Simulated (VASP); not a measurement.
# GaSb in VASP: notebook, part 3 of 3

VASP 6.6.1. Earlier steps stand in the parts before.

## Step 5: Single point, PBE+D3(BJ) (layers slid over each other)

The input, INCAR:

```
SYSTEM = GaSb
PREC = Accurate
ENCUT = 400
EDIFF = 1E-6
ISMEAR = 0
SIGMA = 0.05
LREAL = .FALSE.
LASPH = .TRUE.
NELM = 120
ALGO = Normal
ISIF = 2
LWAVE = .FALSE.
LCHARG = .FALSE.
LDIPOL = .TRUE.
IDIPOL = 3
DIPOL = 0.5 0.5 0.415
GGA = PE
IVDW = 12
NBANDS = 26
GGA_COMPAT = .FALSE.
NELMDL = -8
```

The input, KPOINTS:

```
Automatic mesh
0
G
  6 6 1
  0 0 0
```

The input, POSCAR:

```
GaSb
1.0
    4.3491655207      0.0000000000      0.0000000000
   -2.1745827604      3.7664878262      0.0000000000
    0.0000000000      0.0000000000     18.9102906451
Ga Sb
2 2
Direct
    0.3333333333      0.6666666667      0.2752546442
    1.2222222222     -0.2222222222      0.5928142965
    0.6666666667      0.3333333333      0.2379656709
    0.8888888889      0.1111111111      0.5555253232
```

Potentials or basis: VASP PAW PBE potentials, release 64 (Ga_d, Sb).

Launch:

```console
> cat potpaw_PBE.64/Ga_d/POTCAR potpaw_PBE.64/Sb/POTCAR > POTCAR
> mpirun -np 1 vasp_std > vasp.out
```

OUTCAR:

```text
SYSTEM = GaSb
   PREC = Accurate
   ENCUT = 400
   EDIFF = 1E-6
   ISMEAR = 0
   LREAL = .FALSE.
   LASPH = .TRUE.
   NELM = 120
   ISIF = 2
   GGA = PE
   IVDW = 12
   NELMDL = -8
 IVDW          = 12

 ion  position               nearest neighbor table
   1  0.333  0.667  0.275-   3 2.61   3 2.61   3 2.61
   2  0.222  0.778  0.593-   4 2.61   4 2.61   4 2.61
   3  0.667  0.333  0.238-   1 2.61   1 2.61   1 2.61
   4  0.889  0.111  0.556-   2 2.61   2 2.61   2 2.61

  LATTYP: Found a hexagonal cell.
 ALAT       =     4.3491655207
 C/A-ratio  =     4.3480273526

  Lattice vectors:

 A1 = (   4.3491655207,   0.0000000000,   0.0000000000)
 A2 = (  -2.1745827604,   3.7664878262,   0.0000000000)
 A3 = (   0.0000000000,   0.0000000000,  18.9102906451)

Analysis of symmetry for initial positions (statically):
=====================================================================
 Subroutine PRICEL returns:
 Original cell was already a primitive cell.

 Routine SETGRP: Setting up the symmetry group for a
 hexagonal supercell.

 Subroutine GETGRP returns: Found  2 space group operations
 (whereof  2 operations were pure point group operations)
 out of a pool of 24 trial point group operations.

The static configuration has the point symmetry C_1h.

Analysis of symmetry for dynamics (positions and initial velocities):
=====================================================================
 Subroutine PRICEL returns:
 Original cell was already a primitive cell.

 Routine SETGRP: Setting up the symmetry group for a
 hexagonal supercell.

 Subroutine GETGRP returns: Found  2 space group operations
 (whereof  2 operations were pure point group operations)
 out of a pool of 24 trial point group operations.

The dynamic configuration has the point symmetry C_1h.

 Subroutine INISYM returns: Found  2 space group operations
 (whereof  2 operations are pure point group operations),
 and found     1 'primitive' translations

----------------------------------------------------------------------------------------

                                     Primitive cell

  volume of cell :     309.7710

  direct lattice vectors                    reciprocal lattice vectors
     4.349165521  0.000000000  0.000000000     0.229929166  0.132749666  0.000000000
    -2.174582760  3.766487826  0.000000000     0.000000000  0.265499332  0.000000000
     0.000000000  0.000000000 18.910290645     0.000000000  0.000000000  0.052881260

  length of vectors
     4.349165521  4.349165521 18.910290645     0.265499332  0.265499332  0.052881260

  position of ions in fractional coordinates (direct lattice)
     0.333333333  0.666666667  0.275254644
     0.222222222  0.777777778  0.592814297
     0.666666667  0.333333333  0.237965671
     0.888888889  0.111111111  0.555525323

  ion indices of the primitive-cell ions
   primitive index   ion index
                 1           1
                 2           2
                 3           3
                 4           4

----------------------------------------------------------------------------------------

 KPOINTS: Automatic mesh

Automatic generation of k-mesh.
 Grid dimensions read from file:
[... 28 lines left out ...]
  0.500000  0.500000  0.000000      1.000000
  0.166667  0.166667  0.000000      2.000000
 -0.166667  0.333333  0.000000      4.000000
  0.333333  0.166667  0.000000      4.000000
 -0.166667  0.500000  0.000000      4.000000
  0.500000  0.333333  0.000000      4.000000
  0.333333  0.333333  0.000000      2.000000
   k-points           NKPTS =     13   k-points in BZ     NKDIM =     13   number of bands    NBANDS=     26
   number of dos      NEDOS =    301   number of ions     NIONS =      4
   total plane-waves  NPLWV =  98784
   dimension x,y,z NGX =    28 NGY =   28 NGZ =  126
   dimension x,y,z NGXF=    56 NGYF=   56 NGZF=  252
   ions per type =               2   2
   NGX,Y,Z   is equivalent  to a cutoff of  10.70, 10.70, 11.08 a.u.
   NGXF,Y,Z  is equivalent  to a cutoff of  21.41, 21.41, 22.15 a.u.
 SYSTEM =  GaSb
   PREC   = accura    normal or accurate (medium, high low for compatibility)
   ISTART =      0    job   : 0-new  1-cont  2-samecut
   ICHARG =      2    charge: 1-file 2-atom 10-const
   ISPIN  =      1    spin polarized calculation?
   LNONCOLLINEAR =      F non collinear calculations
   LSORBIT =      F    spin-orbit coupling
   LASPH  =      T    aspherical Exc in radial PAW
   ENCUT  =  400.0 eV  29.40 Ry    5.42 a.u.   7.09  7.09 30.84*2*pi/ulx,y,z
   NELM   =    120;   NELMIN=  2; NELMDL= -8     # of ELM steps
   EDIFF  = 0.1E-05   stopping-criterion for ELM
   LREAL  =      F    real-space projection
   EDIFFG = 0.1E-04   stopping-criterion for IOM
   NSW    =      0    number of steps for IOM
   IBRION =     -1    ionic relax: 0-MD 1-quasi-New 2-CG
   NFREE  =      0    steps in history (QN), initial steepest desc. (CG)
   ISIF   =      2    stress and relaxation
   ISYM   =      2    0-nonsym 1-usesym 2-fastsym
   POTIM  = 0.5000    time-step for ionic-motion
   TEBEG  =    0.0;   TEEND  =   0.0 temperature during run
   PSTRESS=    0.0 pullay stress
   NELECT =      36.0000    total number of electrons
   NUPDOWN=      -1.0000    fix difference up-down
   EMIN   =  10.00;   EMAX   =-10.00  energy-range for DOS
   EFERMI =   0.00;   METHOD = LEGACY
   ISMEAR =     0;   SIGMA  =   0.05  broadening in eV -4-tet -1-fermi 0-gaus
   EFERMI_NEDOS =   21; number of points for ismear=-14 and -15
   IALGO  =     38    algorithm
   IMIX   =      4    mixing-type and parameters
     AMIX     =   0.40;   BMIX     =  1.00
     AMIX_MAG =   1.60;   BMIX_MAG =  1.00
  volume/ion in A,a.u.               =      77.44       522.61
  Fermi-wavevector in a.u.,A,eV,Ry     =   0.798906  1.509713  8.683919  0.638250
  Thomas-Fermi vector in A             =   1.905907
   LORBIT       =      0    0 simple, 1 ext, 2 COOP (PROOUT), +10 PAW based schemes
   GGA     = PE    functional components
   LHFCALC =     F    Hartree Fock is set to
   AEXX    =    0.0000 exact exchange contribution
   IVDW    =    12    specifies the selected vdW correction
   LEPSILON=     F    determine dielectric tensor
   LRPA    =     F    only Hartree local field effects (RPA)
 non-spin polarized calculation
 Gauss-broadening in eV      SIGMA  =   0.05
  energy-cutoff  :      400.00
  volume of cell :      309.77
 maximum number of plane-waves:      5661
   NGX = 15   NGY = 15   NGZ = 61

 number of electron      36.0000002 magnetization

 dipolmoment           0.000000      0.000000     -0.091086 electrons x Angstroem

 Free energy of the ion-electron system (eV)
  ---------------------------------------------------
  ext. energy  EPLUGINS =         0.00000000
  ---------------------------------------------------
  free energy    TOTEN  =       -13.16602025 eV

  energy without entropy =      -13.16602025  energy(sigma->0) =      -13.16602025

 E-fermi :  -1.0475     XC(G=0):  -4.4091

 val. band max:       -1.2565561024   @ k =   0.0000   0.0000   0.0000
 cond. band min:      -0.8392231706   @ k =   0.0000   0.0000   0.0000
 fundamental gap:      0.4173329318
 Fermi energy:        -1.0474886552

 k-point     1 :       0.0000    0.0000    0.0000
  band No.  band energies     occupation
      1     -16.3406      2.00000
      2     -16.2853      2.00000
      3     -16.2853      2.00000
      4     -16.2204      2.00000
      5     -16.2204      2.00000
      6     -15.8408      2.00000
[... 366 lines left out ...]
     25       4.6550      0.00000
     26       4.9364      0.00000

------------------------ aborting loop because EDIFF is reached ----------------------------------------

 vacuum level on the upper side and lower side of the slab       (xc-potential included)        -0.675         0.269

 Edisp (eV)   -0.63922

 E8    (eV) :    -0.3058

  FORCE on cell =-STRESS in cart. coord.  units (eV):
  Direction    XX          YY          ZZ          XY          YZ          ZX
  --------------------------------------------------------------------------------------
  -------------------------------------------------------------------------------------
  Total      -0.10404    -0.10776    -0.43544    -0.00322    -0.00160     0.00276
  in kB      -0.53811    -0.55734    -2.25216    -0.01665    -0.00825     0.01429
  external pressure =       -1.12 kB  Pullay stress =        0.00 kB

 VOLUME and BASIS-vectors are now :
 -----------------------------------------------------------------------------
  energy-cutoff  :      400.00
  volume of cell :      309.77
      direct lattice vectors                 reciprocal lattice vectors
     4.349165521  0.000000000  0.000000000     0.229929166  0.132749666  0.000000000
    -2.174582760  3.766487826  0.000000000     0.000000000  0.265499332  0.000000000
     0.000000000  0.000000000 18.910290645     0.000000000  0.000000000  0.052881260

 POSITION                                       TOTAL-FORCE (eV/Angst)
 -----------------------------------------------------------------------------------
     -0.00000      2.51099      5.20515         0.000409     -0.000236      0.054378
     -0.72486      2.92949     11.21029        -0.000547      0.000316      0.008555
      2.17458      1.25550      4.50000        -0.001053      0.000608      0.002997
      3.62430      0.41850     10.50515         0.001190     -0.000687     -0.065931
 -----------------------------------------------------------------------------------
    total drift:                                0.000667     -0.000387      0.000439

  FREE ENERGIE OF THE ION-ELECTRON SYSTEM (eV)
  ---------------------------------------------------
  free  energy   TOTEN  =       -13.8052366901 eV

  energy  without entropy=      -13.8052366900  energy(sigma->0) =      -13.80523669

 vacuum level on the upper side and lower side of the slab         2.695         3.699
```

stdout:

```text
POSCAR found type information on POSCAR GaSb
 POSCAR found :  2 types and       4 ions
 scaLAPACK will be used
 LDA part: xc-table for (Slater+PW92), standard interpolation
 POSCAR, INCAR and KPOINTS ok, starting setup
 FFT: planning ... GRIDC
 FFT: planning ... GRID_SOFT
 FFT: planning ... GRID
 WAVECAR not read
 entering main loop
```

It took 1.7 min on 1 thread of Intel Xeon 8481C, shared host; peak memory 0.32 GiB.

Results:

| Quantity | Value |
| --- | --- |
| Free energy | -13.8052 eV |
| Largest force | 0.066 eV/Å |
| Band gap on the k mesh | 0.42 eV |
| Dispersion energy per atom | -0.160 eV |

Forces on the atoms (eV/Å):
```
Ga   0.000  0.000  0.054
Ga  -0.001  0.000  0.009
Sb  -0.001  0.001  0.003
Sb   0.001 -0.001 -0.066
```

Levels at points of the mesh, in eV from the valence-band top:
```
           k point  band 16  band 17  band 18  band 19  band 20  band 21
(0.00, 0.00, 0.00)    -0.50     0.00     0.00     0.42     0.92     2.34
(0.50, 0.00, 0.00)    -1.34    -1.09    -0.59     0.78     1.28     1.80
(0.50, 0.50, 0.00)    -1.34    -1.09    -0.58     0.77     1.28     1.80
```

Caveat: the cell differs from its parent crystal (layers slid over each other); semilocal functionals underestimate gaps, and a narrow one can read as zero; spin-orbit coupling is left out, which moves the levels of the heavy elements.

## Step 6: Summary

```csv
cell,gap on the mesh (eV),largest force (eV/Å)
"as given, atomic positions A",0.44,0.23
"as given, atomic positions B",0.42,0.07
"as given, atomic positions C",0.42,0.20
"as given, atomic positions D",0.42,0.07
```

Alike in all rows: task single point; level PBE+D3(BJ); potentials or basis VASP PAW PBE potentials, release 64 (Ga_d, Sb); no spin polarisation; k mesh 6 × 6 × 1; cutoff (eV) 400; smearing gaussian 0.05 eV.

Caveats: semilocal functionals underestimate gaps, and a narrow one can read as zero; spin-orbit coupling is left out, which moves the levels of the heavy elements.

Total energies depend on the potentials used, so only differences within one code and one set of settings carry meaning.
